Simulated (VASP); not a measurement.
Runs of VASP 6.6.1 on AcSe. The structure is that of space group P6_3/mmc (No. 194), or close to it. The cells are those of the table. 

```tsv
task	cell	k mesh	cutoff (eV)	gap on the mesh (eV)	pressure (GPa)
relaxation of shape and atoms at fixed volume	relaxed from a = 4.309, b = 4.309, c = 7.468 Å, angles 90.0, 90.0, 120.0°, 4 atoms	8 × 8 × 4	600	none	-0.3
single point	a = 4.296, b = 4.296, c = 7.483 Å, angles 90.0, 90.0, 120.0°, 4 atoms	8 × 8 × 4	520	none	(a)
single point	a = 4.991, b = 4.991, c = 6.957 Å, angles 90.0, 90.0, 120.0°, 4 atoms	4 × 4 × 4	520	none	-9.1
single point	a = 4.302, b = 4.302, c = 7.493 Å, angles 90.0, 90.0, 120.0°, 4 atoms	8 × 8 × 4	520	none	-0.3
```

Alike in all rows: level LDA; potentials or basis VASP PAW LDA potentials, release 64 (Ac, Se); no spin polarisation; smearing gaussian 0.05 eV.

**Question.** Fill in the values left out.

**Answer.** (a) 0.0.

Caveats: some runs use coarse meshes; spin-orbit coupling is left out, which moves the levels of the heavy elements.

A k mesh can miss the band edges, and the runs leave out spin-orbit coupling on Ac, Se.

A gap of «none» marks levels without a gap at the run's occupations.

Wall times with 4 atoms in the input: LDA single point (3 runs), 72 to 85 s each; LDA cell relaxation, 3.4 min. They ran on one MPI rank of Intel Xeon Platinum 8259CL (Skylake/Cascade Lake). Launch command: `mpirun -np 1 vasp_std > vasp.out`. Each time covers all that its run computed. The hosts were shared with other jobs.
